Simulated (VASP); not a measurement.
# Al3BP4 in VASP: further runs, part 2 of 2

VASP 6.6.1. The steps go on from the part before.

## (3) Single point, PBE

This run uses another cell than the first one, of 14.71 Å³/atom.

The input, INCAR:

```
SYSTEM = Al3BP4
PREC = Accurate
ENCUT = 500
EDIFF = 1E-6
ISMEAR = 0
SIGMA = 0.2
LREAL = .False.
LASPH = .True.
NELM = 120
ALGO = Normal
ISIF = 2
LWAVE = .False.
LCHARG = .True.
GGA = PE
LELF = .True.
LVHAR = .True.
NBANDS = 26
GGA_COMPAT = .False.
```

The input, KPOINTS:

```
regular mesh
0
Gamma
  4 4 3
  0 0 0
```

The input, POSCAR:

```
Al3BP4
1.0
    5.2620074590      0.0000000000      0.0000000000
   -2.6310037295      4.5570321344      0.0000000000
    0.0000000000      0.0000000000      4.9084541838
Al B P
3 1 4
Direct
    0.5000000000      0.0000000000      0.5000000000
    0.0000000000      0.5000000000      0.5000000000
    0.5000000000      0.5000000000      0.5000000000
    0.0000000000      0.0000000000      0.0000000000
    0.5000000000      0.0000000000      0.0000000000
    0.0000000000      0.5000000000      0.0000000000
    0.5000000000      0.5000000000      0.0000000000
    0.0000000000      0.0000000000      0.5000000000
```

Potentials or basis: VASP PAW PBE potentials, release 64 (Al, B, P).

Command:

```sh
$ cat potpaw_PBE.64/Al/POTCAR potpaw_PBE.64/B/POTCAR potpaw_PBE.64/P/POTCAR > POTCAR
$ mpirun -np 1 vasp_std > vasp.out
```

OUTCAR:

```text
SYSTEM = Al3BP4
   PREC = Accurate
   ENCUT = 500
   EDIFF = 1E-6
   ISMEAR = 0
   LREAL = .False.
   LASPH = .True.
   NELM = 120
   ISIF = 2
   GGA = PE

 ion  position               nearest neighbor table
   1  0.500  0.000  0.500-   5 2.45   5 2.45   8 2.63   8 2.63   2 2.63   3 2.63   3 2.63   2 2.63

   2  0.000  0.500  0.500-   6 2.45   6 2.45   3 2.63   3 2.63   1 2.63   8 2.63   8 2.63   1 2.63

   3  0.500  0.500  0.500-   7 2.45   7 2.45   2 2.63   2 2.63   1 2.63   1 2.63   8 2.63   8 2.63

   4  0.000  0.000  0.000-   8 2.45   8 2.45
   5  0.500  0.000  0.000-   1 2.45   1 2.45   7 2.63   6 2.63   7 2.63   6 2.63
   6  0.000  0.500  0.000-   2 2.45   2 2.45   7 2.63   7 2.63   5 2.63   5 2.63
   7  0.500  0.500  0.000-   3 2.45   3 2.45   6 2.63   6 2.63   5 2.63   5 2.63
   8  0.000  0.000  0.500-   4 2.45   4 2.45   1 2.63   1 2.63   3 2.63   2 2.63   2 2.63   3 2.63

  LATTYP: Found a hexagonal cell.
 ALAT       =     5.2620074590
 C/A-ratio  =     0.9328101912

  Lattice vectors:
[... 178 lines left out ...]
 cond. band min:       8.3742320611   @ k =   0.2500   0.2500   0.0000
 fundamental gap:      0.1716644454
 Fermi energy:         8.3391572061

 k-point     1 :       0.0000    0.0000    0.0000
  band No.  band energies     occupation
      1      -6.1655      2.00000
      2      -2.4854      2.00000
      3      -0.7349      2.00000
      4      -0.7349      2.00000
      5       1.2052      2.00000
      6       1.4158      2.00000
[... 221 lines left out ...]
     25      12.3067      0.00000
     26      12.8393      0.00000

------------------------ aborting loop because EDIFF is reached ----------------------------------------

  FORCE on cell =-STRESS in cart. coord.  units (eV):
  Direction    XX          YY          ZZ          XY          YZ          ZX
  --------------------------------------------------------------------------------------
  -------------------------------------------------------------------------------------
  Total       -0.5859069     -0.5859069      0.2610528      0.0000000     -0.0000000      0.0000000
  in kB       -7.9755552     -7.9755552      3.5535356      0.0000000     -0.0000000      0.0000000
  external PRESSURE =      -4.1325250 kB  Pullay stress =       0.0000000 kB

 VOLUME and BASIS-vectors are now :
 -----------------------------------------------------------------------------
  energy-cutoff  :      500.00
  volume of cell :      117.70
      direct lattice vectors                 reciprocal lattice vectors
     5.262007459  0.000000000  0.000000000     0.190041540  0.109720534  0.000000000
    -2.631003730  4.557032134  0.000000000     0.000000000  0.219441068  0.000000000
     0.000000000  0.000000000  4.908454184     0.000000000  0.000000000  0.203730128

 POSITION                                       TOTAL-FORCE (eV/Angst)
 -----------------------------------------------------------------------------------
      2.63100      0.00000      2.45423        -0.000000      0.000000      0.000000
     -1.31550      2.27852      2.45423        -0.000000      0.000000      0.000000
      1.31550      2.27852      2.45423        -0.000000      0.000000      0.000000
      0.00000      0.00000      0.00000        -0.000000      0.000000      0.000000
      2.63100      0.00000      0.00000        -0.000000      0.000000      0.000000
     -1.31550      2.27852      0.00000        -0.000000      0.000000      0.000000
      1.31550      2.27852      0.00000         0.000000      0.000000      0.000000
      0.00000      0.00000      2.45423        -0.000000      0.000000      0.000000
 -----------------------------------------------------------------------------------
    total drift:                               -0.000000      0.000000      0.000000

  FREE ENERGIE OF THE ION-ELECTRON SYSTEM (eV)
  ---------------------------------------------------
  free  energy   TOTEN  =       -37.0623888967 eV

  energy  without entropy=      -37.0200713863  energy(sigma->0) =      -37.04123014
```

OSZICAR:

```text
N       E                     dE             d eps       ncg     rms          rms(c)
DAV:   1     0.756636417564E+02    0.75664E+02   -0.12697E+04   416   0.104E+03
DAV:   2    -0.313203898720E+02   -0.10698E+03   -0.97320E+02   524   0.153E+02
DAV:   3    -0.371963442358E+02   -0.58760E+01   -0.57574E+01   584   0.341E+01
DAV:   4    -0.372743903172E+02   -0.78046E-01   -0.77795E-01   504   0.465E+00
DAV:   5    -0.372757262314E+02   -0.13359E-02   -0.13344E-02   548   0.588E-01    0.840E+00
DAV:   6    -0.371010931684E+02    0.17463E+00   -0.25987E-01   528   0.240E+00    0.509E+00
DAV:   7    -0.370637511118E+02    0.37342E-01   -0.12498E-01   510   0.160E+00    0.115E+00
DAV:   8    -0.370622459002E+02    0.15052E-02   -0.12157E-02   560   0.574E-01    0.255E-01
DAV:   9    -0.370623401127E+02   -0.94212E-04   -0.18848E-03   528   0.199E-01    0.145E-01
DAV:  10    -0.370623738684E+02   -0.33756E-04   -0.13024E-04   536   0.638E-02    0.565E-02
DAV:  11    -0.370623892538E+02   -0.15385E-04   -0.40261E-05   520   0.354E-02    0.155E-02
DAV:  12    -0.370623888967E+02    0.35711E-06   -0.35513E-06   492   0.904E-03
   1 F= -.37062389E+02 E0= -.37041230E+02  d E =-.423175E-01
```

stdout:

```text
POSCAR found type information on POSCAR AlB P
 POSCAR found :  3 types and       8 ions
 scaLAPACK will be used
 LDA part: xc-table for (Slater+PW92), standard interpolation
 POSCAR, INCAR and KPOINTS ok, starting setup
 FFT: planning ... GRIDC
 FFT: planning ... GRID_SOFT
 FFT: planning ... GRID
 WAVECAR not read
 entering main loop
```

Wall time 15 s (1 thread of Intel Xeon 8481C, shared host); peak memory 0.23 GiB.

Results:

* Free energy: -37.0624 eV
* Pressure: -0.4 GPa
* Band gap on the k mesh: zero (bands 16 and 17 overlap by 1.28 eV)

Caveat: the k points lie up to 0.43 Å⁻¹ apart, too coarse for converged energies and pressures of a metal.

## (4) Relaxation of cell and atoms, PBE

This run uses another cell than the first one, of 17.47 Å³/atom.

The input, INCAR:

```
SYSTEM = Al3BP4
ALGO     = Normal         ! electronic algorithm
EDIFF    = 1E-7           ! SCF threshold, eV
EDIFFG   = -0.08          ! ionic threshold
ENCUT    = 500            ! plane-wave cutoff, eV
GGA      = PE             ! functional
GGA_COMPAT= .FALSE.      
IBRION   = 2              ! ionic algorithm
ISIF     = 3              ! what is computed and relaxed
ISMEAR   = 0              ! smearing method
LASPH    = .TRUE.         ! aspherical terms in the spheres
LCHARG   = .FALSE.        ! write CHGCAR
LREAL    = .FALSE.        ! projectors in reciprocal space
LWAVE    = .FALSE.        ! write WAVECAR
NELM     = 120            ! most SCF steps
NELMIN   = 4            
NSW      = 36             ! ionic steps
PREC     = Accurate       ! precision mode
SIGMA    = 0.2            ! smearing width, eV
```

The input, KPOINTS:

```
k-points
0
G
  4 4 3
  0 0 0
```

Changes to POSCAR since step 3:

```diff
@@ -2,5 +2,5 @@
 1.0
-    5.2620074590      0.0000000000      0.0000000000
-   -2.6310037295      4.5570321344      0.0000000000
-    0.0000000000      0.0000000000      4.9084541838
+    5.3000267000      0.0000000000      0.0000000000
+   -2.6500133500      4.5899577600      0.0000000000
+    0.0000000000      0.0000000000      5.7434482300
 Al B P
```

Command:

```sh
$ cat potpaw_PBE.64/Al/POTCAR potpaw_PBE.64/B/POTCAR potpaw_PBE.64/P/POTCAR > POTCAR
$ mpirun -np 1 vasp_std > vasp.out
```

It took 2.2 min on 1 thread of Intel Xeon 8481C, shared host; peak memory 0.25 GiB.

Results (log left out):

```
Free energy                           : -37.0673 eV
Relaxed volume                        : 14.64 Å³/atom
Relaxed cell                          : a = 5.247 Å, b = 5.247 Å, c = 4.915 Å, α = 90.00°, β = 90.00°, γ = 120.00°
Space group after relaxing (to 0.1 Å) : P6/mmm (No. 191)
Energy gained by relaxing             : 248.1 meV/atom
Ionic steps                           : 8
Pressure after relaxing               : 0.0 GPa
Band gap on the k mesh                : zero (bands 16 and 17 overlap by 1.27 eV)
```

Stress tensor (GPa, compression positive):
```
 0.07  0.00  0.00
 0.00  0.07  0.00
 0.00  0.00 -0.05
```

The path:
```csv
step,energy change (eV),largest force (eV/Å),pressure (GPa),volume (Å³)
1,0.0000,0.0000,-9.67,139.72
2,-1.7788,0.0000,-1.50,119.12
3,-1.9114,0.0000,2.62,114.33
4,-1.9127,0.0000,3.12,113.84
5,-1.9487,0.0000,0.74,116.70
6,-1.9760,0.0000,1.54,115.57
7,-1.9831,0.0000,-0.59,117.84
8,-1.9846,0.0000,0.03,117.16
```

Final structure:
```xyz
8
Lattice="5.2465 0.0000 0.0000 -2.6233 4.5436 0.0000 0.0000 0.0000 4.9148" Properties=species:S:1:pos:R:3 pbc="T T T"
Al    2.6233    0.0000    2.4574
Al   -1.3116    2.2718    2.4574
Al    1.3116    2.2718    2.4574
B     0.0000    0.0000    4.9148
P     2.6233    0.0000    4.9148
P    -1.3116    2.2718    4.9148
P     1.3116    2.2718    4.9148
P     0.0000    0.0000    2.4574
```

Levels at points of the mesh, in eV from the Fermi level:
| k point | band 12 | band 13 | band 14 | band 15 | band 16 | band 17 | band 18 | band 19 | band 20 | band 21 |
| --- | --- | --- | --- | --- | --- | --- | --- | --- | --- | --- |
| (0.00, 0.00, 0.00) | -2.80 | -2.60 | -2.28 | -2.28 | -1.80 | -0.34 | -0.34 | 1.82 | 2.54 | 2.54 |
| (0.50, 0.00, 0.00) | -2.87 | -2.63 | -2.37 | -1.96 | -1.75 | -0.18 | 0.42 | 1.86 | 2.87 | 2.97 |

Caveat: the k points lie up to 0.43 Å⁻¹ apart in the final cell, too coarse for converged energies and pressures of a metal; the volume moved by over 15 % at a fixed basis, so the end points are rough.

## (5) Overview

```csv
task,cell,gap on the mesh (eV),pressure (GPa)
single point,"a = 5.651, b = 5.651, c = 6.058 Å, angles 90.0, 90.0, 120.0°, 8 atoms, atomic positions A",none,0.3
single point,"a = 5.262, b = 5.262, c = 4.908 Å, angles 90.0, 90.0, 120.0°, 8 atoms, atomic positions B",none,-0.4
relaxation of cell and atoms,"relaxed from a = 5.300, b = 5.300, c = 5.743 Å, angles 90.0, 90.0, 120.0°, 8 atoms, atomic positions B",none,0.0
```

Alike in all rows: level PBE; potentials or basis VASP PAW PBE potentials, release 64 (Al, B, P); no spin polarisation; k mesh 4 × 4 × 3; cutoff (eV) 500; smearing gaussian 0.2 eV.

Caveats: some runs use coarse meshes; the volume moved by over 15 % at a fixed basis, so the end points are rough (at least some runs).

Absolute energies hang on the potentials; compare differences alone.

The gap in the log of VASP goes by the Fermi energy; the results here count the filled bands.